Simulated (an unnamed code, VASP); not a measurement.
**SrNb: VASP beside the unnamed code**

```
Sr Nb
1.0
     0.00000    2.90837    2.90837
     2.90837    0.00000    2.90837
     2.90837    2.90837    0.00000
Sr Nb
1 1
Direct
  0.00000 0.00000 0.00000
  0.50000 0.50000 0.50000
```

Alike in both runs: task relaxation of cell and atoms; functional PBE; k mesh 6 × 6 × 6; occupations gaussian, width 0.1 eV; no spin polarisation.

|  | VASP | unnamed code |
| --- | --- | --- |
| version | VASP 6.6.1 | unnamed code |
| potentials or method | VASP PAW PBE potentials, release 64 (Sr_sv, Nb_sv), cutoff 600 eV | scalar-relativistic, plane waves, PAW |
| valence electrons in the cell | 23 | 23 |

```tsv
	VASP	unnamed code	unnamed code less VASP
gap on the k mesh at the Fermi level, each at its own relaxed structure (eV)	none	none	-
relaxed volume (Å³/atom)	31.62	31.22	-0.405
relaxed cell length with the largest relative difference (Å)	4.472	4.453	-0.0192
```

A gap of «none» marks a metal or a gap that the smearing closes.

Noted on VASP's run: the volume moved by over 15 %.

Run times:

- unnamed code: 4.9 s of wall time on 1 thread of an Intel Xeon at 2.7 GHz, started by `dft run input.yaml --threads 1 --pin off --max-ram 2560MiB --backend cpu --events-out ev --progress --plain --runs-dir out`.

Each run was timed once on a shared host, so it is rough. The unnamed code's time covers its whole relaxation, of 5 steps. The unnamed code was a development build. These times show the scale of the cost.
